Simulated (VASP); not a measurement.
# CdO (Fm-3m) in VASP: notebook

Runs on CdO. Level: LDA. Tasks: single point.

All numbers are computed with VASP 6.6.1; they aren't measurements. Logs are shortened: lines on timing, memory, paths and dates and some standing lists are left out, and cuts for length are marked.

### 1 The cell of the first run

It takes space group Fm-3m (No. 225, cubic). Conventional cell: a = 4.634 Å, b = 4.634 Å, c = 4.634 Å, α = 90.00°, β = 90.00°, γ = 90.00°. Cd (site symmetry m-3m) has 6 O at 2.32 Å within 3.1 Å. O (site symmetry m-3m) has 6 Cd at 2.32 Å within 3.1 Å.

### 2 Single point, LDA

INCAR

```
SYSTEM = CdO
ALGO = Normal
EDIFF = 1E-6
ENCUT = 700
GGA_COMPAT = .False.
ISIF = 2
ISMEAR = 0
LASPH = .True.
LCHARG = .False.
LREAL = .False.
LWAVE = .False.
NBANDS = 20
NELM = 120
PREC = Accurate
SIGMA = 0.1
```

KPOINTS

```
k-points
0
Gamma
  14 14 14
  0 0 0
```

POSCAR

```
CdO
1.0
    0.0000000000      2.3170025574      2.3170025574
    2.3170025574      0.0000000000      2.3170025574
    2.3170025574      2.3170025574      0.0000000000
Cd O
1 1
Direct
    0.0000000000      0.0000000000      0.0000000000
    0.5000000000      0.5000000000      0.5000000000
```

Potentials or basis: VASP PAW LDA potentials, release 64 (Cd_sv_GW, O).

The run is started by

```console
$ cat potpaw_LDA.64/Cd_sv_GW/POTCAR potpaw_LDA.64/O/POTCAR > POTCAR
$ mpirun -np 1 vasp_std > vasp.out
```

OUTCAR:

```text
SYSTEM = CdO
   EDIFF = 1E-6
   ENCUT = 700
   ISIF = 2
   ISMEAR = 0
   LASPH = .True.
   LREAL = .False.
   NELM = 120
   PREC = Accurate

 ion  position               nearest neighbor table
   1  0.000  0.000  0.000-   2 2.32   2 2.32   2 2.32   2 2.32   2 2.32   2 2.32
   2  0.500  0.500  0.500-   1 2.32   1 2.32   1 2.32   1 2.32   1 2.32   1 2.32

  LATTYP: Found a face centered cubic cell.
 ALAT       =     4.6340051148

  Lattice vectors:

 A1 = (   0.0000000000,   2.3170025574,   2.3170025574)
 A2 = (   2.3170025574,   0.0000000000,   2.3170025574)
 A3 = (   2.3170025574,   2.3170025574,   0.0000000000)

Analysis of symmetry for initial positions (statically):
=====================================================================
 Subroutine PRICEL returns:
 Original cell was already a primitive cell.

 Routine SETGRP: Setting up the symmetry group for a
 face centered cubic supercell.

 Subroutine GETGRP returns: Found 48 space group operations
 (whereof 48 operations were pure point group operations)
 out of a pool of 48 trial point group operations.

The static configuration has the point symmetry O_h .

Analysis of symmetry for dynamics (positions and initial velocities):
=====================================================================
 Subroutine PRICEL returns:
 Original cell was already a primitive cell.

 Routine SETGRP: Setting up the symmetry group for a
 face centered cubic supercell.

 Subroutine GETGRP returns: Found 48 space group operations
 (whereof 48 operations were pure point group operations)
 out of a pool of 48 trial point group operations.

The dynamic configuration has the point symmetry O_h .

 Subroutine INISYM returns: Found 48 space group operations
 (whereof 48 operations are pure point group operations),
 and found     1 'primitive' translations

----------------------------------------------------------------------------------------

                                     Primitive cell

  volume of cell :      24.8777

  direct lattice vectors                    reciprocal lattice vectors
     0.000000000  2.317002557  2.317002557    -0.215796050  0.215796050  0.215796050
     2.317002557  0.000000000  2.317002557     0.215796050 -0.215796050  0.215796050
     2.317002557  2.317002557  0.000000000     0.215796050  0.215796050 -0.215796050

  length of vectors
     3.276736441  3.276736441  3.276736441     0.373769723  0.373769723  0.373769723

  position of ions in fractional coordinates (direct lattice)
     0.000000000  0.000000000  0.000000000
     0.500000000  0.500000000  0.500000000

  ion indices of the primitive-cell ions
   primitive index   ion index
                 1           1
                 2           2

----------------------------------------------------------------------------------------

 KPOINTS: k-points

Automatic generation of k-mesh.
 Grid dimensions read from file:
 generate k-points for:   14   14   14

 Generating k-lattice:

  Cartesian coordinates                     Fractional coordinates (reciprocal lattice)
    -0.015414004  0.015414004  0.015414004     0.071428571  0.000000000  0.000000000
     0.015414004 -0.015414004  0.015414004     0.000000000  0.071428571  0.000000000
     0.015414004  0.015414004 -0.015414004     0.000000000  0.000000000  0.071428571

  Length of vectors
     0.026697837  0.026697837  0.026697837

  Shift w.r.t. Gamma in fractional coordinates (k-lattice)
     0.000000000  0.000000000  0.000000000

 Subroutine IBZKPT returns following result:
 ===========================================

 Found    104 irreducible k-points:

 Following reciprocal coordinates:
            Coordinates               Weight
  0.000000  0.000000  0.000000      1.000000
  0.071429  0.000000  0.000000      8.000000
  0.142857  0.000000  0.000000      8.000000
  0.214286  0.000000  0.000000      8.000000
  0.285714  0.000000  0.000000      8.000000
  0.357143  0.000000  0.000000      8.000000
[... 16 lines left out ...]
  0.214286  0.142857  0.000000     24.000000
  0.285714  0.142857  0.000000     24.000000
 [... further k-points ...]
   k-points           NKPTS =    104   k-points in BZ     NKDIM =    104   number of bands    NBANDS=     20
   number of dos      NEDOS =    301   number of ions     NIONS =      2
   total plane-waves  NPLWV =  21952
   dimension x,y,z NGX =    28 NGY =   28 NGZ =   28
   dimension x,y,z NGXF=    56 NGYF=   56 NGZF=   56
   ions per type =               1   1
   NGX,Y,Z   is equivalent  to a cutoff of  14.21, 14.21, 14.21 a.u.
   NGXF,Y,Z  is equivalent  to a cutoff of  28.41, 28.41, 28.41 a.u.
 SYSTEM =  CdO
   PREC   = accura    normal or accurate (medium, high low for compatibility)
   ISTART =      0    job   : 0-new  1-cont  2-samecut
   ICHARG =      2    charge: 1-file 2-atom 10-const
   ISPIN  =      1    spin polarized calculation?
   LNONCOLLINEAR =      F non collinear calculations
   LSORBIT =      F    spin-orbit coupling
   LASPH  =      T    aspherical Exc in radial PAW
   ENCUT  =  700.0 eV  51.45 Ry    7.17 a.u.   7.07  7.07  7.07*2*pi/ulx,y,z
   NELM   =    120;   NELMIN=  2; NELMDL= -5     # of ELM steps
   EDIFF  = 0.1E-05   stopping-criterion for ELM
   LREAL  =      F    real-space projection
   EDIFFG = 0.1E-04   stopping-criterion for IOM
   NSW    =      0    number of steps for IOM
   IBRION =     -1    ionic relax: 0-MD 1-quasi-New 2-CG
   NFREE  =      0    steps in history (QN), initial steepest desc. (CG)
   ISIF   =      2    stress and relaxation
   ISYM   =      2    0-nonsym 1-usesym 2-fastsym
   POTIM  = 0.5000    time-step for ionic-motion
   TEBEG  =    0.0;   TEEND  =   0.0 temperature during run
   PSTRESS=    0.0 pullay stress
   NELECT =      26.0000    total number of electrons
   NUPDOWN=      -1.0000    fix difference up-down
   EMIN   =  10.00;   EMAX   =-10.00  energy-range for DOS
   EFERMI =   0.00;   METHOD = LEGACY
   ISMEAR =     0;   SIGMA  =   0.10  broadening in eV -4-tet -1-fermi 0-gaus
   EFERMI_NEDOS =   21; number of points for ismear=-14 and -15
   IALGO  =     38    algorithm
   IMIX   =      4    mixing-type and parameters
     AMIX     =   0.40;   BMIX     =  1.00
     AMIX_MAG =   1.60;   BMIX_MAG =  1.00
  volume/ion in A,a.u.               =      12.44        83.94
  Fermi-wavevector in a.u.,A,eV,Ry     =   1.661356  3.139508 37.553503  2.760105
  Thomas-Fermi vector in A             =   2.748434
   LORBIT       =      0    0 simple, 1 ext, 2 COOP (PROOUT), +10 PAW based schemes
   GGA     = CA    functional components
   LHFCALC =     F    Hartree Fock is set to
   AEXX    =    0.0000 exact exchange contribution
   IVDW    =     0    specifies the selected vdW correction
   LEPSILON=     F    determine dielectric tensor
   LRPA    =     F    only Hartree local field effects (RPA)
 non-spin polarized calculation
 Gauss-broadening in eV      SIGMA  =   0.10
  energy-cutoff  :      700.00
  volume of cell :       24.88
 maximum number of plane-waves:      1059
   NGX = 15   NGY = 15   NGZ = 15

 number of electron      25.9999992 magnetization

 Free energy of the ion-electron system (eV)
  ---------------------------------------------------
  ext. energy  EPLUGINS =         0.00000000
  ---------------------------------------------------
  free energy    TOTEN  =        -9.42239276 eV

  energy without entropy =       -9.42212629  energy(sigma->0) =       -9.42225952

 E-fermi :   5.2964     XC(G=0): -12.6931

 val. band max:        5.1889696783   @ k =   0.5000   0.0000   0.0000
 cond. band min:       5.3933918359   @ k =   0.0714   0.0000   0.0000
 fundamental gap:      0.2044221576
 Fermi energy:         5.2964145584

 k-point     1 :       0.0000    0.0000    0.0000
  band No.  band energies     occupation
      1     -94.6268      2.00000
      2     -56.0314      2.00000
      3     -56.0314      2.00000
      4     -56.0314      2.00000
      5     -12.2618      2.00000
      6      -1.5839      2.00000
[... 12 lines left out ...]
     19      23.6881      0.00000
     20      23.6881      0.00000

 k-point     2 :       0.0714    0.0000    0.0000
  band No.  band energies     occupation
      1     -94.6268      2.00000
      2     -56.0324      2.00000
      3     -56.0315      2.00000
      4     -56.0315      2.00000
      5     -12.2203      2.00000
      6      -1.6090      2.00000
[... 12 lines left out ...]
     19      23.7942      0.00000
     20      23.7951      0.00000

 k-point     3 :       0.1429    0.0000    0.0000
  band No.  band energies     occupation
      1     -94.6266      2.00000
      2     -56.0354      2.00000
      3     -56.0320      2.00000
      4     -56.0320      2.00000
      5     -12.1017      2.00000
      6      -1.6968      2.00000
[... 12 lines left out ...]
     19      24.0858      0.00000
     20      24.0858      0.00000

 k-point     4 :       0.2143    0.0000    0.0000
  band No.  band energies     occupation
      1     -94.6263      2.00000
      2     -56.0397      2.00000
      3     -56.0326      2.00000
      4     -56.0326      2.00000
      5     -11.9234      2.00000
      6      -1.8748      2.00000
[... 12 lines left out ...]
     19      24.5534      0.00000
     20      24.5534      0.00000

 k-point     5 :       0.2857    0.0000    0.0000
  band No.  band energies     occupation
      1     -94.6260      2.00000
      2     -56.0444      2.00000
      3     -56.0334      2.00000
      4     -56.0334      2.00000
      5     -11.7151      2.00000
      6      -2.1462      2.00000
[... 12 lines left out ...]
     19      25.1917      0.00000
     20      25.1917      0.00000
[... 353 lines left out ...]
      6      -1.6411      2.00000
[... 12 lines left out ...]
     19      22.4471      0.00000
     20      24.7824      0.00000

 k-point    22 :       0.1429    0.1429    0.0000
  band No.  band energies     occupation
      1     -94.6265      2.00000
      2     -56.0352      2.00000
      3     -56.0329      2.00000
      4     -56.0329      2.00000
      5     -12.0614      2.00000
      6      -1.7265      2.00000
[... 12 lines left out ...]
     19      24.7592      0.00000
     20      26.9797      0.00000

 k-point    23 :       0.2143    0.1429    0.0000
  band No.  band energies     occupation
      1     -94.6263      2.00000
      2     -56.0380      2.00000
      3     -56.0338      2.00000
      4     -56.0335      2.00000
      5     -11.9439      2.00000
      6      -1.9123      2.00000
[... 12 lines left out ...]
     19      25.2987      0.00000
     20      27.4519      0.00000

 k-point    24 :       0.2857    0.1429    0.0000
  band No.  band energies     occupation
      1     -94.6260      2.00000
      2     -56.0419      2.00000
      3     -56.0346      2.00000
      4     -56.0343      2.00000
      5     -11.7838      2.00000
      6      -2.0927      2.00000
[... 12 lines left out ...]
     19      25.4618      0.00000
     20      27.5715      0.00000

 [... further k-points ...]

------------------------ aborting loop because EDIFF is reached ----------------------------------------

  FORCE on cell =-STRESS in cart. coord.  units (eV):
  Direction    XX          YY          ZZ          XY          YZ          ZX
  --------------------------------------------------------------------------------------
  -------------------------------------------------------------------------------------
  Total        0.0323085      0.0323085      0.0323085      0.0000000      0.0000000     -0.0000000
  in kB        2.0807416      2.0807416      2.0807416      0.0000000      0.0000000     -0.0000000
  external PRESSURE =       2.0807416 kB  Pullay stress =       0.0000000 kB

 VOLUME and BASIS-vectors are now :
 -----------------------------------------------------------------------------
  energy-cutoff  :      700.00
  volume of cell :       24.88
      direct lattice vectors                 reciprocal lattice vectors
     0.000000000  2.317002557  2.317002557    -0.215796050  0.215796050  0.215796050
     2.317002557  0.000000000  2.317002557     0.215796050 -0.215796050  0.215796050
     2.317002557  2.317002557  0.000000000     0.215796050  0.215796050 -0.215796050

 POSITION                                       TOTAL-FORCE (eV/Angst)
 -----------------------------------------------------------------------------------
      0.00000      0.00000      0.00000         0.000000      0.000000     -0.000000
      2.31700      2.31700      2.31700         0.000000      0.000000      0.000000
 -----------------------------------------------------------------------------------
    total drift:                                0.000000      0.000000      0.000000

  FREE ENERGIE OF THE ION-ELECTRON SYSTEM (eV)
  ---------------------------------------------------
  free  energy   TOTEN  =        -9.4223927566 eV

  energy  without entropy=       -9.4221262911  energy(sigma->0) =       -9.42225952
```

It took 62 s on 1 thread of Intel Xeon Platinum 8259CL at 2.50GHz (Skylake/Cascade Lake), shared host; peak memory 0.22 GiB.

Results:

```
Free energy            : -9.4224 eV
Pressure               : 0.2 GPa
Band gap on the k mesh : zero (bands 13 and 14 overlap by 0.41 eV)
```

Caveat: semilocal functionals underestimate gaps, and a narrow one can read as zero.

### 3 Single point, LDA

This run uses another cell than the first one, of 8.53 Å³/atom.

INCAR

```
SYSTEM = CdO
ALGO = Normal ; EDIFF = 1E-6
ENCUT = 700 ; GGA = CA
GGA_COMPAT = .False. ; ISIF = 2
ISMEAR = 0 ; LASPH = .True.
LCHARG = .True. ; LELF = .True.
LREAL = .False. ; LVHAR = .True.
LWAVE = .False. ; NBANDS = 20
NELM = 120 ; PREC = Accurate
SIGMA = 0.01
```

KPOINTS is that of step 2.

POSCAR

```
CdO
1.0
    0.0000000000      2.0435965493      2.0435965493
    2.0435965493      0.0000000000      2.0435965493
    2.0435965493      2.0435965493      0.0000000000
Cd O
1 1
Direct
    0.0000000000      0.0000000000      0.0000000000
    0.5000000000      0.5000000000      0.5000000000
```

Potentials or basis: VASP PAW LDA potentials, release 64 (Cd_sv_GW, O).

The run is started by

```console
$ cat potpaw_LDA.64/Cd_sv_GW/POTCAR potpaw_LDA.64/O/POTCAR > POTCAR
$ mpirun -np 1 vasp_std > vasp.out
```

It took 56 s on 1 thread of AMD EPYC 7R13 (Zen 3), shared host; peak memory 0.17 GiB.

The run converged. Its results:

```yaml
Free_energy: -6.8194 eV
Pressure: 151.3 GPa
Band_gap_on_the_k_mesh: 0.54 eV (least direct gap 3.79 eV)
```

Levels at points of the mesh, in eV from the valence-band top:
| k point | band 10 | band 11 | band 12 | band 13 | band 14 | band 15 | band 16 | band 17 |
| --- | --- | --- | --- | --- | --- | --- | --- | --- |
| (0.00, 0.00, 0.00) | -8.03 | -3.97 | -3.97 | -3.97 | 0.54 | 13.35 | 19.80 | 19.80 |
| (0.50, 0.00, 0.00) | -7.31 | -5.05 | 0.00 | 0.00 | 3.79 | 10.15 | 13.00 | 13.00 |
| (0.50, 0.50, 0.00) | -6.92 | -5.46 | -5.44 | -5.44 | 5.40 | 9.71 | 12.64 | 16.52 |

Caveat: the cell stands under pressure; semilocal functionals underestimate gaps, and a narrow one can read as zero. A k mesh can miss the band edges.

The gap in the log of VASP goes by the Fermi energy; the results here count the filled bands.